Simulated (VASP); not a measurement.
System: WS2, a slab with vacuum.

```
W S
1.0
     3.18312    0.00000    0.00000
    -1.59156    2.75666    0.00000
     0.00000    0.00000   35.18056
W S
4 8
Direct
  0.33333 0.66667 0.59232
  0.33333 0.66667 0.22340
  0.66667 0.33333 0.77660
  0.66667 0.33333 0.40768
  0.33333 0.66667 0.82115
  0.33333 0.66667 0.45202
  0.66667 0.33333 0.63662
  0.66667 0.33333 0.26774
  0.33333 0.66667 0.73226
  0.33333 0.66667 0.36338
  0.66667 0.33333 0.54798
  0.66667 0.33333 0.17885
```

Base run:

* Program: VASP 6.6.1
* Functional: r2SCAN
* Potentials or basis: VASP PAW PBE potentials, release 64 (W_sv, S)
* Cutoff: 520 eV
* k mesh: 10 × 10 × 1
* Occupations: fermi-dirac, width 0.05 eV
* Spin: no spin polarisation

Its results: band gap on the k mesh 1.55 eV (least direct gap 2.23 eV); largest force 0.147 eV/Å.

Task: The run is repeated on the same cell with these changes: functional from r2SCAN to PBE; occupations from fermi-dirac, width 0.05 eV to gaussian, width 0.014 eV. What comes out?

Result: Band gap on the k mesh 1.44 eV (least direct gap 2.11 eV); largest force 0.235 eV/Å.

Caveats: there is no dipole correction, which matters where the two faces differ; spin-orbit coupling is left out, which moves the levels of the heavy elements; the PAW data sets were made with another functional, which shifts forces and pressure a little (at least some runs).

A k mesh can miss the band edges.

Wall times with 12 atoms in the input: PBE single point, 6.6 min on one MPI rank of Intel Xeon Platinum 8375C (Ice Lake); r2SCAN single point, 19 min on one MPI rank of Intel Xeon 6975P-C (Granite Rapids). Launch command: `mpirun -np 1 vasp_std > vasp.out`. Each time covers all that its run computed. The hosts were shared with other jobs, which can slow a run.
